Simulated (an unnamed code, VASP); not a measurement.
# Two plane-wave programs on Ta2N

INCAR

```
  PREC = Accurate
  ENCUT = 520
  EDIFF = 1E-6
  ISMEAR = 0
  SIGMA = 0.15
  LREAL = F
  LASPH = T
  NELM = 100
  ALGO = Normal
  ISIF = 2
  LWAVE = F
  LCHARG = T
  LELF = T
  LVHAR = T
  NBANDS = 50
```

File KPOINTS:

```
Automatic mesh
0
Gamma
  9 9 8
```

The input POSCAR:

```
Ta2N
1.0
    5.1945250684      0.0000000000      0.0000000000
   -2.5972625342      4.4985906699      0.0000000000
    0.0000000000      0.0000000000      4.9483045802
Ta N
6 3
Direct
    0.6310702833      0.6310702833      0.7526041962
    0.0000000000      0.3689297167      0.7526041962
    0.3689297167      0.0000000000      0.7526041962
    0.3689297167      0.3689297167      0.2473958038
    0.0000000000      0.6310702833      0.2473958038
    0.6310702833      0.0000000000      0.2473958038
    0.6666666667      0.3333333333      0.5000000000
    0.3333333333      0.6666666667      0.5000000000
    0.0000000000      0.0000000000      0.0000000000
```

Input for the unnamed code:

```yaml
crystal:
  lattice:
    - [5.1945250684, 0.0, 0.0]
    - [-2.5972625342, 4.4985906699, 0.0]
    - [0.0, 0.0, 4.9483045802]
  atoms:
    - { symbol: Ta, position: [0.6310702833, 0.6310702833, 0.7526041962] }
    - { symbol: Ta, position: [0.0, 0.3689297167, 0.7526041962] }
    - { symbol: Ta, position: [0.3689297167, 0.0, 0.7526041962] }
    - { symbol: Ta, position: [0.3689297167, 0.3689297167, 0.2473958038] }
    - { symbol: Ta, position: [0.0, 0.6310702833, 0.2473958038] }
    - { symbol: Ta, position: [0.6310702833, 0.0, 0.2473958038] }
    - { symbol: "N", position: [0.6666666667, 0.3333333333, 0.5] }
    - { symbol: "N", position: [0.3333333333, 0.6666666667, 0.5] }
    - { symbol: "N", position: [0.0, 0.0, 0.0] }
basis:
  ecutwfc: 520.0
kpoints:
  mp_grid: { grid: [9, 9, 8] }
hamiltonian:
  xc: lda
  pseudopotentials: { kind: paw, paw: { folder: soft_1 } }
scf:
  occupations: { method: gaussian, width: 0.15 }
output:
  forces: true
  stress: true
  eigenvalues: true
```

Alike in both runs: task single point; functional LDA; k mesh 9 × 9 × 8; occupations gaussian, width 0.15 eV; no spin polarisation.

```csv
,VASP,unnamed code
version,VASP 6.6.1,unnamed code
potentials or method,"VASP PAW LDA potentials, release 64 (Ta_pv, N), cutoff 520 eV","scalar-relativistic, plane waves, PAW"
valence electrons in the cell,81,93
```

|  | VASP | unnamed code | unnamed code less VASP |
| --- | --- | --- | --- |
| gap on the k mesh at the Fermi level (eV) | none | none | - |
| pressure (GPa) | 11.1 | 9.5 | -1.66 |
| traceless stress, the component that is largest in VASP (GPa) | -3.64 | -3.65 | -0.014 |
| rms of the force components (eV/Å) | 2.390 | 2.369 | -0.0207 |

LDA's correlation is that of Perdew and Zunger in VASP and of Perdew and Wang (1992) in the unnamed code. Atom by atom the forces differ by 0.024 eV/Å (rms over components). A gap of «none» marks a metal or a gap that the smearing closes. VASP's potentials hold 81 valence electrons a cell and the unnamed code's 93, so a difference there can come from the potentials and not from the codes.

Neither program's run includes spin-orbit coupling.

Run times:

- unnamed code: 8.1 s of wall time on 4 threads of an AMD EPYC 7R43 (Zen 3), started by `dft run input.yaml --threads 4 --pin off --max-ram 8192MiB --backend cpu --events-out ev --progress --plain --runs-dir out`.

Each run was timed once on a shared host, so it is rough. A run may also have computed things that aren't shown. The unnamed code was a development build. These times show the scale of the cost.
